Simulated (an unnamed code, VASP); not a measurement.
**Hg: VASP beside the unnamed code**

```
Hg
1.0
     3.41330    0.00000    0.00000
     0.00000    5.49913    0.00000
    -1.69985    0.00000    3.02413
Hg
2
Direct
  0.65156 0.25000 0.80423
  0.34844 0.75000 0.19577
```

Alike in both runs: task single point; functional PBE; k mesh 12 × 6 × 12; occupations gaussian, width 0.05 eV; no spin polarisation.

|  | VASP | unnamed code |
| --- | --- | --- |
| version | VASP 6.6.1 | unnamed code |
| potentials or method | VASP PAW PBE potentials, release 64 (Hg) | scalar-relativistic, plane waves, PAW |
| plane-wave cutoff (eV) | 520 | 420 |
| valence electrons in the cell | 24 | 40 |

VASP gave:

```
gap on the k mesh at the Fermi level (eV)                     : none
pressure (GPa)                                                : 1.0
traceless stress, the component that is largest in VASP (GPa) : -0.11
rms of the force components (eV/Å)                            : 0.009
```

Estimate the unnamed code's values.

gap on the k mesh at the Fermi level (eV): none; pressure (GPa): 0.9; traceless stress, the component that is largest in VASP (GPa): -0.10; rms of the force components (eV/Å): 0.007.

Atom by atom the forces differ by 0.001 eV/Å (rms over components). A gap of «none» marks a metal or a gap that the smearing closes. The functional is the same, so the differences come from potentials, cutoffs and numerics. VASP's potentials hold 24 valence electrons a cell and the unnamed code's 40, so a difference there can come from the potentials and not from the codes.

Neither program's run includes spin-orbit coupling.

Cost of the runs:

- unnamed code: 52 s of wall time on 1 thread of an Arm Neoverse N1, started by `dft run input.yaml --threads 1 --pin off --max-ram 2560MiB --backend cpu --events-out ev --progress --plain --runs-dir out`.

Each run was timed once on a shared host, so it is rough. A run may also have computed things that aren't shown. The unnamed code was a development build. These times show the scale of the cost.
